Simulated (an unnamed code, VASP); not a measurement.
Ag3O in VASP and in the unnamed code

```
Ag O
1.0
    -2.02293    2.02293    3.82505
     2.02293   -2.02293    3.82505
     2.02293    2.02293   -3.82505
Ag O
3 1
Direct
  0.50000 0.50000 0.00000
  0.25000 0.75000 0.50000
  0.75000 0.25000 0.50000
  0.00000 0.00000 0.00000
```

Alike in both runs: functional PBE; k mesh 18 × 18 × 18; occupations gaussian, width 0.1 eV; no spin polarisation.

The unnamed code relaxed the structure, and its values are those at the end. VASP's run is a single point on that final structure, the one shown.

```csv
,VASP,unnamed code
version,VASP 6.6.1,unnamed code
potentials or method,"VASP PAW PBE potentials, release 64 (Ag, O), cutoff 520 eV","scalar-relativistic, plane waves, PAW"
valence electrons in the cell,39,63
```

```csv
,VASP,unnamed code,unnamed code less VASP
gap on the k mesh at the Fermi level (eV),none,none,-
pressure (GPa),-0.2,0.0,+0.18
```

A gap of «none» marks a metal or a gap that the smearing closes. VASP's potentials hold 39 valence electrons a cell and the unnamed code's 63, so a difference there can come from the potentials and not from the codes.

How long it took:

- unnamed code: 235 s of wall time on 1 thread of an Intel Xeon 6975P-C (Granite Rapids), started by `dft run input.yaml --threads 1 --pin off --max-ram 2560MiB --backend cpu --events-out ev --progress --plain --runs-dir out`.

Each run was timed once on a host shared with other jobs, which can slow it. The unnamed code's time covers its whole relaxation, of 10 steps. The unnamed code was a development build.
